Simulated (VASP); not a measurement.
# V (Im-3m) in VASP: relaxation of cell and atoms with PBE+D3(BJ)

Aim: the relaxation of cell and atoms of V with PBE+D3(BJ).

All numbers are computed with VASP 6.6.1; they aren't measurements. Logs are shortened: lines on timing, memory, paths and dates and some standing lists are left out, and cuts for length are marked.

**1. The cell of the first run**

Symmetry: Im-3m, No. 229, cubic system. Conventional cell: a = 2.997 Å, b = 2.997 Å, c = 2.997 Å, α = 90.00°, β = 90.00°, γ = 90.00°. Within 3.4 Å of V (site symmetry m-3m) lie 14 V at 2.60 to 3.00 Å.

**2. Relaxation of cell and atoms, PBE+D3(BJ)**

Contents of INCAR:

```
PREC = Accurate
ENCUT = 500
EDIFF = 1E-7
ISMEAR = 0
SIGMA = 0.1
LREAL = F
LASPH = T
NELM = 120
ALGO = Normal
ISIF = 3
LWAVE = F
LCHARG = F
GGA = PE
IVDW = 12
IBRION = 2
NSW = 70
EDIFFG = -0.005
GGA_COMPAT = F
NELMIN = 4
```

Contents of KPOINTS:

```
Automatic mesh
0
Gamma
  20 20 20
```

Contents of POSCAR:

```
V
1.0
   -1.4986106527      1.4986106527      1.4986106527
    1.4986106527     -1.4986106527      1.4986106527
    1.4986106527      1.4986106527     -1.4986106527
V
1
Direct
    0.0000000000      0.0000000000      0.0000000000
```

Potentials or basis: VASP PAW PBE potentials, release 64 (V_sv).

The run is started by

```sh
$ cat potpaw_PBE.64/V_sv/POTCAR > POTCAR
$ mpirun -np 1 vasp_std > vasp.out
```

OUTCAR:

```text
PREC = Accurate
   ENCUT = 500
   EDIFF = 1E-7
   ISMEAR = 0
   LREAL = F
   LASPH = T
   NELM = 120
   ISIF = 3
   GGA = PE
   IVDW = 12
   IBRION = 2
   NSW = 70
   EDIFFG = -0.005
   NELMIN = 4
 IVDW          = 12

 ion  position               nearest neighbor table
   1  0.000  0.000  0.000-

  LATTYP: Found a body centered cubic cell.
 ALAT       =     2.9972213054

  Lattice vectors:

 A1 = (  -1.4986106527,   1.4986106527,   1.4986106527)
 A2 = (   1.4986106527,  -1.4986106527,   1.4986106527)
 A3 = (   1.4986106527,   1.4986106527,  -1.4986106527)

Analysis of symmetry for initial positions (statically):
=====================================================================
 Subroutine PRICEL returns:
 Original cell was already a primitive cell.

 Routine SETGRP: Setting up the symmetry group for a
 body centered cubic supercell.

 Subroutine GETGRP returns: Found 48 space group operations
 (whereof 48 operations were pure point group operations)
 out of a pool of 48 trial point group operations.

The static configuration has the point symmetry O_h .

Analysis of symmetry for dynamics (positions and initial velocities):
=====================================================================
 Subroutine PRICEL returns:
 Original cell was already a primitive cell.

 Routine SETGRP: Setting up the symmetry group for a
 body centered cubic supercell.

 Subroutine GETGRP returns: Found 48 space group operations
 (whereof 48 operations were pure point group operations)
 out of a pool of 48 trial point group operations.

The dynamic configuration has the point symmetry O_h .

 Subroutine INISYM returns: Found 48 space group operations
 (whereof 48 operations are pure point group operations),
 and found     1 'primitive' translations

----------------------------------------------------------------------------------------

                                     Primitive cell

  volume of cell :      13.4625

  direct lattice vectors                    reciprocal lattice vectors
    -1.498610653  1.498610653  1.498610653     0.000000000  0.333642363  0.333642363
     1.498610653 -1.498610653  1.498610653     0.333642363  0.000000000  0.333642363
     1.498610653  1.498610653 -1.498610653     0.333642363  0.333642363  0.000000000

  length of vectors
     2.595669791  2.595669791  2.595669791     0.471841555  0.471841555  0.471841555

  position of ions in fractional coordinates (direct lattice)
     0.000000000  0.000000000  0.000000000

  ion indices of the primitive-cell ions
   primitive index   ion index
                 1           1

[... 61 lines left out ...]
 SYSTEM =  unknown system
   PREC   = accura    normal or accurate (medium, high low for compatibility)
   ISTART =      0    job   : 0-new  1-cont  2-samecut
   ICHARG =      2    charge: 1-file 2-atom 10-const
   ISPIN  =      1    spin polarized calculation?
   LNONCOLLINEAR =      F non collinear calculations
   LSORBIT =      F    spin-orbit coupling
   LASPH  =      T    aspherical Exc in radial PAW
   ENCUT  =  500.0 eV  36.75 Ry    6.06 a.u.   4.73  4.73  4.73*2*pi/ulx,y,z
   NELM   =    120;   NELMIN=  4; NELMDL= -5     # of ELM steps
   EDIFF  = 0.1E-06   stopping-criterion for ELM
   LREAL  =      F    real-space projection
   EDIFFG = -.5E-02   stopping-criterion for IOM
   NSW    =     70    number of steps for IOM
   IBRION =      2    ionic relax: 0-MD 1-quasi-New 2-CG
   NFREE  =      1    steps in history (QN), initial steepest desc. (CG)
   ISIF   =      3    stress and relaxation
   ISYM   =      2    0-nonsym 1-usesym 2-fastsym
   POTIM  = 0.5000    time-step for ionic-motion
   TEBEG  =    0.0;   TEEND  =   0.0 temperature during run
   PSTRESS=    0.0 pullay stress
   NELECT =      13.0000    total number of electrons
   NUPDOWN=      -1.0000    fix difference up-down
   EMIN   =  10.00;   EMAX   =-10.00  energy-range for DOS
   EFERMI =   0.00;   METHOD = LEGACY
   ISMEAR =     0;   SIGMA  =   0.10  broadening in eV -4-tet -1-fermi 0-gaus
   EFERMI_NEDOS =   21; number of points for ismear=-14 and -15
   IALGO  =     38    algorithm
   IMIX   =      4    mixing-type and parameters
     AMIX     =   0.40;   BMIX     =  1.00
     AMIX_MAG =   1.60;   BMIX_MAG =  1.00
  volume/ion in A,a.u.               =      13.46        90.85
  Fermi-wavevector in a.u.,A,eV,Ry     =   1.618131  3.057825 35.624807  2.618349
  Thomas-Fermi vector in A             =   2.712444
   LORBIT       =      0    0 simple, 1 ext, 2 COOP (PROOUT), +10 PAW based schemes
   GGA     = PE    functional components
   LHFCALC =     F    Hartree Fock is set to
   AEXX    =    0.0000 exact exchange contribution
   IVDW    =    12    specifies the selected vdW correction
   LEPSILON=     F    determine dielectric tensor
   LRPA    =     F    only Hartree local field effects (RPA)
 conjugate gradient relaxation of ions
 non-spin polarized calculation
 Gauss-broadening in eV      SIGMA  =   0.10
  energy-cutoff  :      500.00
  volume of cell :       13.46
 maximum number of plane-waves:       370
   NGX =  9   NGY =  9   NGZ =  9

--------------------------------------- Ionic step        1  -------------------------------------------

 number of electron      12.9999990 magnetization

 Free energy of the ion-electron system (eV)
  ---------------------------------------------------
  ext. energy  EPLUGINS =         0.00000000
  ---------------------------------------------------
  free energy    TOTEN  =        -8.99664399 eV

  energy without entropy =       -8.98787093  energy(sigma->0) =       -8.99225746

 E-fermi :   9.7099     XC(G=0): -12.9079

 val. band max:        9.7086230985   @ k =  -0.3000   0.3000   0.1500
 cond. band min:       9.7124949174   @ k =   0.1000   0.0500   0.0500
 fundamental gap:      0.0038718189
 Fermi energy:         9.7099296626

 k-point     1 :       0.0000    0.0000    0.0000
  band No.  band energies     occupation
      1     -54.0088      2.00000
      2     -27.3087      2.00000
      3     -27.3087      2.00000
      4     -27.3087      2.00000
      5       3.1259      2.00000
      6      10.1233      0.00000
      7      10.1233      0.00000
      8      10.1233      0.00000
      9      12.1339      0.00000
     10      12.1339      0.00000
[... 415 lines left out ...]
--------------------------------------- Ionic step        4  -------------------------------------------

 number of electron      13.0000005 magnetization

 Free energy of the ion-electron system (eV)
  ---------------------------------------------------
  ext. energy  EPLUGINS =         0.00000000
  ---------------------------------------------------
  free energy    TOTEN  =        -8.97978372 eV

  energy without entropy =       -8.97136608  energy(sigma->0) =       -8.97557490

 E-fermi :  10.2884     XC(G=0): -13.1566

 val. band max:       10.2748415064   @ k =  -0.2000   0.2500   0.0500
 cond. band min:      10.2896359602   @ k =   0.3000   0.0000   0.0000
 fundamental gap:      0.0147944538
 Fermi energy:        10.2884320721

 k-point     1 :       0.0000    0.0000    0.0000
  band No.  band energies     occupation
      1     -53.3792      2.00000
      2     -26.5997      2.00000
      3     -26.5997      2.00000
      4     -26.5997      2.00000
      5       3.6109      2.00000
      6      10.7103      0.00000
      7      10.7103      0.00000
      8      10.7103      0.00000
      9      12.8385      0.00000
     10      12.8385      0.00000
[... 331 lines left out ...]
  FREE ENERGIE OF THE ION-ELECTRON SYSTEM (eV)
  ---------------------------------------------------
  free  energy   TOTEN  =        -9.6922296505 eV

  energy  without entropy=       -9.6838120124  energy(sigma->0) =       -9.68802083

 reached required accuracy - stopping structural energy minimisation
```

OSZICAR:

```text
N       E                     dE             d eps       ncg     rms          rms(c)
DAV:   1     0.837285202338E+02    0.83729E+02   -0.71675E+03  5120   0.138E+03
DAV:   2    -0.896812060438E+01   -0.92697E+02   -0.90911E+02  5262   0.363E+02
DAV:   3    -0.103778685631E+02   -0.14097E+01   -0.13814E+01  5398   0.527E+01
[... 35 lines left out ...]
DAV:   2    -0.897978666178E+01    0.17755E-03   -0.78634E-04  5134   0.416E-01    0.296E-02
DAV:   3    -0.897978510819E+01    0.15536E-05   -0.23527E-06  5120   0.233E-02    0.172E-02
DAV:   4    -0.897978391826E+01    0.11899E-05   -0.17944E-06  5126   0.190E-02    0.121E-03
DAV:   5    -0.897978378122E+01    0.13704E-06   -0.28249E-08  2560   0.254E-03    0.351E-04
DAV:   6    -0.897978371872E+01    0.62497E-07   -0.60178E-09  2560   0.128E-03
   4 F= -.96922297E+01 E0= -.96880208E+01  d E =-.160972E-01
```

CONTCAR:

```text
V
   1.00000000000000
    -1.4760539917020297    1.4760539917020297    1.4760539917020297
     1.4760539917020297   -1.4760539917020297    1.4760539917020297
     1.4760539917020297    1.4760539917020297   -1.4760539917020297
  V
     1
Direct
     1.0000000000000000    1.0000000000000000    0.0000000000000000

  0.00000000E+00  0.00000000E+00  0.00000000E+00
```

Run time: 59 s. Hardware: 1 thread of Intel Xeon 8481C, shared host; peak memory 0.17 GiB.

What came out:

```
Free energy                           : -9.6922 eV
Relaxed volume                        : 12.86 Å³/atom
Relaxed cell                          : a = 2.557 Å, b = 2.557 Å, c = 2.557 Å, α = 109.47°, β = 109.47°, γ = 109.47°
Space group after relaxing (to 0.1 Å) : Im-3m (No. 229)
Energy gained by relaxing             : 16.1 meV/atom
Ionic steps                           : 4
Pressure after relaxing               : 0.1 GPa
Band gap on the k mesh                : zero (an odd number of electrons rules out a gap without spin polarisation)
Dispersion energy per atom            : -0.712 eV
```

Step by step:
| step | energy change (eV) | largest force (eV/Å) | pressure (GPa) | volume (Å³) |
| --- | --- | --- | --- | --- |
| 1 | 0.0000 | 0.0000 | -8.36 | 13.46 |
| 2 | 0.0121 | 0.0000 | 12.97 | 12.14 |
| 3 | -0.0161 | 0.0000 | -0.12 | 12.88 |
| 4 | -0.0161 | 0.0000 | 0.06 | 12.86 |

Final structure:
```
V
1.0
    -1.47605    1.47605    1.47605
     1.47605   -1.47605    1.47605
     1.47605    1.47605   -1.47605
V
1
Direct
  0.00000 0.00000 0.00000
```
